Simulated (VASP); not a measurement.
Write the native input for VASP 6.6.1 that does the following.

- Task: relaxation of cell and atoms
- Functional: PBE
- Potentials or basis: VASP PAW PBE potentials, release 64 (Ca_sv)
- Cutoff: 600 eV
- k mesh: 18 × 18 × 18
- Occupations: gaussian, width 0.1 eV
- Spin: no spin polarisation
- Dipole correction: no
- Further INCAR settings: ALGO = Fast; EDIFF = 1e-06; IBRION = 2; EDIFFG = -0.01; NSW = 100; ISIF = 3

The structure of Ca lies in POSCAR:

```
Ca
1.0
    1.9416552700      1.1210151928      3.2195285191
   -1.9416552700      1.1210151928      3.2195285191
    0.0000000000     -2.2420303856      3.2195285191
Ca
1
Direct
    0.5000000000      0.5000000000      0.5000000000
```

These files were run (other wordings do the same):

INCAR

```
SYSTEM = Ca
  ALGO = Fast
  EDIFF = 1E-6
  EDIFFG = -0.01
  ENCUT = 600
  GGA = PE
  IBRION = 2
  ISIF = 3
  ISMEAR = 0
  LASPH = .True.
  LCHARG = .False.
  LREAL = .False.
  LWAVE = .False.
  NELM = 100
  NSW = 100
  PREC = Accurate
  SIGMA = 0.1
```

KPOINTS

```
k-points
0
Gamma
  18 18 18
  0 0 0
```

Potentials or basis: VASP PAW PBE potentials, release 64 (Ca_sv).

The run is started by

```console
$ cat potpaw_PBE.64/Ca_sv/POTCAR > POTCAR
$ mpirun -np 1 vasp_std > vasp.out
```

It gave:

The relaxed volume is 42.28 Å³/atom. The relaxed cell is a = 3.910 Å, b = 3.910 Å, c = 3.910 Å, α = 60.00°, β = 60.00°, γ = 60.00° and the space group after relaxing (to 0.1 Å) is Fm-3m (No. 225). The energy gained by relaxing is 0.7 meV/atom, the ionic steps are 9 and the pressure after relaxing is 0.0 GPa. The band gap on the k mesh is zero (bands 5 and 6 overlap by 0.33 eV).

Run time: 6.4 min on 1 thread of Intel(R) Xeon(R) 6975P-C (Granite Rapids), with other jobs on the host, peak memory 0.44 GiB.
